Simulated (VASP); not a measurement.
# InO2 (P6_3/mmc) in VASP: relaxation of cell and atoms with r2SCAN

Aim: the relaxation of cell and atoms of InO2 with r2SCAN.

Everything below comes from runs of VASP 6.6.1. Logs are shortened: lines on timing, memory, paths and dates and some standing lists are left out, and cuts for length are marked.

## Step 1: The cell of the first run

It takes space group P6_3/mmc (No. 194, hexagonal). The conventional cell has a = 2.821 Å, b = 2.821 Å, c = 10.972 Å, α = 90.00°, β = 90.00°, γ = 120.00°. Within 2.9 Å of In (site symmetry -6m2) lie 6 O at 2.11 Å and 6 In at 2.82 Å. O (site symmetry 3m) has 3 In at 2.11 Å and 7 O at 2.69 to 2.82 Å within 2.9 Å.

## Step 2: Relaxation of cell and atoms, r2SCAN, collinear spin, ferromagnetic start

The input, POSCAR:

```
InO2
1.0
    2.8209070194      0.0000000000      0.0000000000
   -1.4104535097      2.4429771405      0.0000000000
    0.0000000000      0.0000000000     10.9721715376
In O
2 4
Direct
    0.3333333333      0.6666666667      0.2500000000
    0.6666666667      0.3333333333      0.7500000000
    0.3333333333      0.6666666667      0.6275000000
    0.6666666667      0.3333333333      0.1275000000
    0.3333333333      0.6666666667      0.8725000000
    0.6666666667      0.3333333333      0.3725000000
```

The input, INCAR.step1:

```
SYSTEM = InO2
  PREC = Accurate
  ENCUT = 660
  ISMEAR = 0
  SIGMA = 0.1
  LREAL = .False.
  LASPH = .True.
  NELM = 200
  ISPIN = 2
  MAGMOM = 0 0 0.55 0.55 0.55 0.55
  GGA = PE
  ALGO = Normal
  EDIFF = 1E-5
  LWAVE = .True.
  LCHARG = .False.
  GGA_COMPAT = .False.
  IBRION = 2
  ISIF = 3
  EDIFFG = -0.005
  NELMIN = 4
  NSW = 100
```

The input, INCAR.step2:

```
SYSTEM = InO2
  PREC = Accurate
  ENCUT = 660
  EDIFF = 1E-7
  ISMEAR = 0
  SIGMA = 0.1
  LREAL = .False.
  LASPH = .True.
  NELM = 200
  ALGO = Normal
  ISIF = 3
  LWAVE = .False.
  LCHARG = .False.
  ISPIN = 2
  MAGMOM = 0 0 0.55 0.55 0.55 0.55
  LORBIT = 11
  METAGGA = R2SCAN
  LMIXTAU = .True.
  IBRION = 2
  NSW = 90
  EDIFFG = -0.04
  ISTART = 1
  GGA_COMPAT = .False.
  NELMIN = 4
```

The input, KPOINTS:

```
Automatic mesh
0
Gamma
  6 6 2
  0 0 0
```

Potentials or basis: VASP PAW PBE potentials, release 64 (In_d, O).

Run with:

```console
$ cat potpaw_PBE.64/In_d/POTCAR potpaw_PBE.64/O/POTCAR > POTCAR
$ cp INCAR.step1 INCAR
$ mpirun -np 1 vasp_std > vasp.out
$ cp INCAR.step2 INCAR
$ mpirun -np 1 vasp_std > vasp.out
```

OUTCAR:

```text
SYSTEM = InO2
   PREC = Accurate
   ENCUT = 660
   EDIFF = 1E-7
   ISMEAR = 0
   LREAL = .False.
   LASPH = .True.
   NELM = 200
   ISIF = 3
   ISPIN = 2
   LORBIT = 11
   METAGGA = R2SCAN
   IBRION = 2
   NSW = 90
   EDIFFG = -0.04
   ISTART = 1
   NELMIN = 4

 ion  position               nearest neighbor table
   1  0.333  0.667  0.250-   4 2.11   6 2.11   4 2.11   6 2.11   4 2.11   6 2.11
   2  0.667  0.333  0.750-   3 2.11   5 2.11   3 2.11   5 2.11   3 2.11   5 2.11
   3  0.333  0.667  0.627-   2 2.11   2 2.11   2 2.11
   4  0.667  0.333  0.127-   1 2.11   1 2.11   1 2.11
   5  0.333  0.667  0.873-   2 2.11   2 2.11   2 2.11
   6  0.667  0.333  0.373-   1 2.11   1 2.11   1 2.11

  LATTYP: Found a hexagonal cell.
 ALAT       =     2.8209070194
 C/A-ratio  =     3.8895899305

  Lattice vectors:

 A1 = (   2.8209070194,   0.0000000000,   0.0000000000)
 A2 = (  -1.4104535097,   2.4429771405,   0.0000000000)
 A3 = (   0.0000000000,   0.0000000000,  10.9721715376)

Analysis of symmetry for initial positions (statically):
=====================================================================
 Subroutine PRICEL returns:
 Original cell was already a primitive cell.

 Routine SETGRP: Setting up the symmetry group for a
 hexagonal supercell.

 Subroutine GETGRP returns: Found 24 space group operations
 (whereof 12 operations were pure point group operations)
 out of a pool of 24 trial point group operations.

The static configuration has the point symmetry D_3d.
 The point group associated with its full space group is D_6h.

Analysis of symmetry for dynamics (positions and initial velocities):
=====================================================================
 Subroutine PRICEL returns:
 Original cell was already a primitive cell.

 Routine SETGRP: Setting up the symmetry group for a
 hexagonal supercell.

 Subroutine GETGRP returns: Found 24 space group operations
 (whereof 12 operations were pure point group operations)
 out of a pool of 24 trial point group operations.

The dynamic configuration has the point symmetry D_3d.
 The point group associated with its full space group is D_6h.

Analysis of structural, dynamic, and magnetic symmetry:
=====================================================================
 Subroutine PRICEL returns:
 Original cell was already a primitive cell.

 Routine SETGRP: Setting up the symmetry group for a
 hexagonal supercell.

 Subroutine GETGRP returns: Found 24 space group operations
 (whereof 12 operations were pure point group operations)
 out of a pool of 24 trial point group operations.

The overall configuration has the point symmetry D_3d.
 The point group associated with its full space group is D_6h.

 Subroutine INISYM returns: Found 24 space group operations
 (whereof 12 operations are pure point group operations),
 and found     1 'primitive' translations

----------------------------------------------------------------------------------------

                                     Primitive cell

  volume of cell :      75.6137

  direct lattice vectors                    reciprocal lattice vectors
     2.820907019  0.000000000  0.000000000     0.354495910  0.204668309  0.000000000
    -1.410453510  2.442977141  0.000000000     0.000000000  0.409336618  0.000000000
     0.000000000  0.000000000 10.972171538     0.000000000  0.000000000  0.091139662

  length of vectors
     2.820907019  2.820907019 10.972171538     0.409336618  0.409336618  0.091139662

  position of ions in fractional coordinates (direct lattice)
     0.333333333  0.666666667  0.250000000
     0.666666667  0.333333333  0.750000000
     0.333333333  0.666666667  0.627500000
     0.666666667  0.333333333  0.127500000
     0.333333333  0.666666667  0.872500000
     0.666666667  0.333333333  0.372500000

  ion indices of the primitive-cell ions
   primitive index   ion index
                 1           1
                 2           2
                 3           3
                 4           4
                 5           5
                 6           6

----------------------------------------------------------------------------------------

 KPOINTS: Automatic mesh

Automatic generation of k-mesh.
 Grid dimensions read from file:
 generate k-points for:    6    6    2

 Generating k-lattice:

  Cartesian coordinates                     Fractional coordinates (reciprocal lattice)
     0.059082652  0.034111385  0.000000000     0.166666667  0.000000000  0.000000000
     0.000000000  0.068222770  0.000000000     0.000000000  0.166666667  0.000000000
     0.000000000  0.000000000  0.045569831     0.000000000  0.000000000  0.500000000

  Length of vectors
     0.068222770  0.068222770  0.045569831

  Shift w.r.t. Gamma in fractional coordinates (k-lattice)
     0.000000000  0.000000000  0.000000000

 Subroutine IBZKPT returns following result:
 ===========================================

 Found     14 irreducible k-points:

 Following reciprocal coordinates:
            Coordinates               Weight
  0.000000  0.000000  0.000000      1.000000
  0.166667  0.000000  0.000000      6.000000
  0.333333  0.000000  0.000000      6.000000
  0.500000  0.000000  0.000000      3.000000
  0.166667  0.166667  0.000000      6.000000
  0.333333  0.166667  0.000000     12.000000
  0.333333  0.333333  0.000000      2.000000
  0.000000  0.000000  0.500000      1.000000
  0.166667  0.000000  0.500000      6.000000
  0.333333  0.000000  0.500000      6.000000
  0.500000  0.000000  0.500000      3.000000
  0.166667  0.166667  0.500000      6.000000
  0.333333  0.166667  0.500000     12.000000
  0.333333  0.333333  0.500000      2.000000
   k-points           NKPTS =     14   k-points in BZ     NKDIM =     14   number of bands    NBANDS=     31
   number of dos      NEDOS =    301   number of ions     NIONS =      6
   total plane-waves  NPLWV =  55296
   dimension x,y,z NGX =    24 NGY =   24 NGZ =   96
   dimension x,y,z NGXF=    48 NGYF=   48 NGZF=  192
   ions per type =               2   4
   NGX,Y,Z   is equivalent  to a cutoff of  14.14, 14.14, 14.55 a.u.
   NGXF,Y,Z  is equivalent  to a cutoff of  28.29, 28.29, 29.09 a.u.
 SYSTEM =  InO2
   PREC   = accura    normal or accurate (medium, high low for compatibility)
   ISTART =      1    job   : 0-new  1-cont  2-samecut
   ICHARG =      0    charge: 1-file 2-atom 10-const
   ISPIN  =      2    spin polarized calculation?
   LNONCOLLINEAR =      F non collinear calculations
   LSORBIT =      F    spin-orbit coupling
   LASPH  =      T    aspherical Exc in radial PAW
   ENCUT  =  660.0 eV  48.51 Ry    6.96 a.u.   5.91  5.91 22.98*2*pi/ulx,y,z
   NELM   =    200;   NELMIN=  4; NELMDL=  0     # of ELM steps
   EDIFF  = 0.1E-06   stopping-criterion for ELM
   LREAL  =      F    real-space projection
   EDIFFG = -.4E-01   stopping-criterion for IOM
   NSW    =     90    number of steps for IOM
   IBRION =      2    ionic relax: 0-MD 1-quasi-New 2-CG
   NFREE  =      1    steps in history (QN), initial steepest desc. (CG)
   ISIF   =      3    stress and relaxation
   ISYM   =      2    0-nonsym 1-usesym 2-fastsym
   POTIM  = 0.5000    time-step for ionic-motion
   TEBEG  =    0.0;   TEEND  =   0.0 temperature during run
   PSTRESS=    0.0 pullay stress
   NELECT =      50.0000    total number of electrons
   NUPDOWN=      -1.0000    fix difference up-down
   EMIN   =  10.00;   EMAX   =-10.00  energy-range for DOS
   EFERMI =   0.00;   METHOD = LEGACY
   ISMEAR =     0;   SIGMA  =   0.10  broadening in eV -4-tet -1-fermi 0-gaus
   EFERMI_NEDOS =   21; number of points for ismear=-14 and -15
   IALGO  =     38    algorithm
   IMIX   =      4    mixing-type and parameters
     AMIX     =   0.40;   BMIX     =  1.00
     AMIX_MAG =   1.60;   BMIX_MAG =  1.00
  volume/ion in A,a.u.               =      12.60        85.04
  Fermi-wavevector in a.u.,A,eV,Ry     =   1.426257  2.695236 27.677110  2.034210
  Thomas-Fermi vector in A             =   2.546554
   LORBIT       =     11    0 simple, 1 ext, 2 COOP (PROOUT), +10 PAW based schemes
   METAGGA = R2SCAN    functional components
   LHFCALC =     F    Hartree Fock is set to
   AEXX    =    0.0000 exact exchange contribution
   IVDW    =     0    specifies the selected vdW correction
   LEPSILON=     F    determine dielectric tensor
   LRPA    =     F    only Hartree local field effects (RPA)
 conjugate gradient relaxation of ions
 spin polarized calculation
 Gauss-broadening in eV      SIGMA  =   0.10
  energy-cutoff  :      660.00
  volume of cell :       75.61
 maximum number of plane-waves:      2936
 NGX is ok and might be reduce to    24
   NGX = 11   NGY = 11   NGZ = 45

--------------------------------------- Ionic step        1  -------------------------------------------

 number of electron      50.0000022 magnetization       2.0000003

 Free energy of the ion-electron system (eV)
  ---------------------------------------------------
  ext. energy  EPLUGINS =         0.00000000
  ---------------------------------------------------
  free energy    TOTEN  =       -69.99986215 eV

  energy without entropy =      -69.98054998  energy(sigma->0) =      -69.99020606

------------------------ aborting loop because EDIFF is reached ----------------------------------------

  FORCE on cell =-STRESS in cart. coord.  units (eV):
  Direction    XX          YY          ZZ          XY          YZ          ZX
  --------------------------------------------------------------------------------------
  -------------------------------------------------------------------------------------
  Total       21.5021759     21.5021759     -0.8073188      0.0000000     -0.0000000      0.0000000
  in kB      455.6089316    455.6089316    -17.1062523      0.0000000     -0.0000000      0.0000000
  external PRESSURE =     298.0372036 kB  Pullay stress =       0.0000000 kB
[... 2032 lines left out ...]
     30       9.0443      0.00000
     31      12.4421      0.00000

[... ionic steps 4 to 18 ...]

--------------------------------------- Ionic step       19  -------------------------------------------

 number of electron      50.0000046 magnetization       1.9999998

------------------------ aborting loop because EDIFF is reached ----------------------------------------
[... 75 lines left out ...]
--------------------------------------- Ionic step       21  -------------------------------------------

 number of electron      50.0000039 magnetization       1.9999997

 Free energy of the ion-electron system (eV)
  ---------------------------------------------------
  ext. energy  EPLUGINS =         0.00000000
  ---------------------------------------------------
  free energy    TOTEN  =       -74.29967380 eV

  energy without entropy =      -74.29967380  energy(sigma->0) =      -74.29967380

 E-fermi :   3.4754     XC(G=0): -10.9076

 val. band max:        3.0916899412   @ k =   0.5000   0.0000   0.0000
 cond. band min:       3.8430186594   @ k =   0.0000   0.0000   0.0000
 fundamental gap:      0.7513287181
 Fermi energy:         3.4754205529
[... 988 lines left out ...]
  FREE ENERGIE OF THE ION-ELECTRON SYSTEM (eV)
  ---------------------------------------------------
  free  energy   TOTEN  =       -74.2996738048 eV

  energy  without entropy=      -74.2996738037  energy(sigma->0) =      -74.29967380

 reached required accuracy - stopping structural energy minimisation

 total charge

# of ion       s       p       d       tot
------------------------------------------
    1        0.633   0.654  10.050  11.337
    2        0.633   0.654  10.050  11.337
    3        1.592   3.318   0.000   4.910
    4        1.592   3.318   0.000   4.910
    5        1.592   3.318   0.000   4.910
    6        1.592   3.318   0.000   4.910
--------------------------------------------------
tot          7.633  14.580  20.100  42.313

 magnetization (x)

# of ion       s       p       d       tot
------------------------------------------
    1       -0.034  -0.037  -0.000  -0.071
    2       -0.034  -0.037  -0.000  -0.071
    3        0.007   0.458   0.000   0.465
    4        0.007   0.458   0.000   0.465
    5        0.007   0.458   0.000   0.465
    6        0.007   0.458   0.000   0.465
--------------------------------------------------
tot         -0.039   1.759  -0.001   1.719
```

Run time: 1.8 h. Hardware: 1 thread of Intel Xeon Platinum 8375C at 2.90GHz (Ice Lake), shared host; peak memory 0.35 GiB.

What came out:

```
Free energy                                           : -74.2997 eV
Relaxed volume                                        : 13.95 Å³/atom
Relaxed cell                                          : a = 3.289 Å, b = 3.289 Å, c = 8.933 Å, α = 90.00°, β = 90.00°, γ = 120.00°
Space group after relaxing (to 0.1 Å)                 : P6_3/mmc (No. 194)
Energy gained by relaxing                             : 716.6 meV/atom
Ionic steps                                           : 21
Pressure after relaxing                               : 0.0 GPa
Largest force after relaxing                          : 0.016 eV/Å
Band gap on the k mesh                                : 0.75 eV (least direct gap 0.90 eV)
Net moment                                            : 2.00 μB per cell
Site moments                                          : In -0.07; O +0.47 μB
Valence electrons inside the program's atomic spheres : In 11.34; O 4.91
```

Forces on the atoms (eV/Å):
```
In   0.000  0.000  0.000
In   0.000  0.000  0.000
O    0.000  0.000  0.016
O    0.000  0.000  0.016
O    0.000  0.000 -0.016
O    0.000  0.000 -0.016
```

Stress tensor (GPa, compression positive):
```
 0.07  0.00  0.00
 0.00  0.07  0.00
 0.00  0.00 -0.13
```

The path:
```tsv
step	energy change (eV)	largest force (eV/Å)	pressure (GPa)	volume (Å³)
1	0.0000	0.0203	29.80	75.61
2	-2.7111	2.8388	-13.47	103.34
3	-2.8544	2.7024	-8.86	97.47
4	-3.8440	0.5802	-7.80	98.29
5	-4.0280	0.7228	-8.65	98.32
6	-4.1197	0.8771	7.91	87.25
7	-4.2483	0.1098	-0.30	91.76
8	-4.2482	0.1293	-0.10	91.63
9	-4.2509	0.0938	-0.09	91.32
10	-4.2564	0.0092	-0.08	90.38
11	-4.2564	0.2024	0.03	88.51
12	-4.2583	0.1018	-0.02	89.47
13	-4.2594	0.1000	-0.02	89.36
14	-4.2628	0.0948	-0.01	89.02
15	-4.2694	0.0839	0.03	88.34
16	-4.2812	0.0597	0.15	86.99
17	-4.2965	0.0044	0.61	84.26
18	-4.2554	0.1020	2.85	78.75
19	-4.2969	0.0935	1.14	83.55
20	-4.2994	0.0559	-0.41	83.76
21	-4.2998	0.0156	0.01	83.70
```

Final structure:
```xyz
6
Lattice="3.2894 0.0000 0.0000 -1.6447 2.8487 0.0000 0.0000 0.0000 8.9325" Properties=species:S:1:pos:R:3 pbc="T T T"
In    0.0000    1.8992    2.2331
In    1.6447    0.9496    6.6994
O     0.0000    1.8992    5.5878
O     1.6447    0.9496    1.1215
O     0.0000    1.8992    7.8110
O     1.6447    0.9496    3.3447
```

Levels at points of the mesh, in eV from the valence-band top:
Spin up:
```csv
k point,band 22,band 23,band 24,band 25,band 26,band 27,band 28,band 29,band 30,band 31
"(0.00, 0.00, 0.00)",-0.82,-0.82,-0.62,-0.62,-0.31,1.21,2.16,7.09,8.39,12.83
"(0.50, 0.00, 0.00)",-2.29,-0.88,-0.87,-0.46,-0.31,5.98,6.04,7.24,7.33,11.13
"(0.00, 0.00, 0.50)",-1.06,-0.70,-0.70,-0.70,-0.70,1.78,1.78,7.62,7.62,13.33
"(0.50, 0.00, 0.50)",-2.39,-0.68,-0.68,-0.65,-0.65,6.05,6.05,7.27,7.27,11.17
```
Spin down:
| k point | band 20 | band 21 | band 22 | band 23 | band 24 | band 25 | band 26 | band 27 | band 28 | band 29 |
| --- | --- | --- | --- | --- | --- | --- | --- | --- | --- | --- |
| (0.00, 0.00, 0.00) | -0.81 | -0.35 | -0.35 | -0.15 | -0.15 | 0.75 | 1.79 | 2.58 | 3.26 | 7.46 |
| (0.50, 0.00, 0.00) | -1.95 | -1.91 | -1.67 | -0.43 | 0.00 | 1.83 | 2.49 | 6.26 | 6.27 | 7.45 |
| (0.00, 0.00, 0.50) | -0.94 | -0.24 | -0.24 | -0.24 | -0.24 | 1.18 | 1.18 | 3.07 | 3.07 | 7.90 |
| (0.50, 0.00, 0.50) | -2.14 | -1.51 | -1.51 | -0.20 | -0.20 | 2.10 | 2.10 | 6.33 | 6.33 | 7.49 |

Caveat: the k points lie up to 0.37 Å⁻¹ apart in the final cell; a cell axis changed by over 15 % at a fixed basis, so the end point is rough; the PAW data sets were made with another functional, which shifts forces and pressure a little; spin-orbit coupling is left out, which moves the levels of the heavy elements.
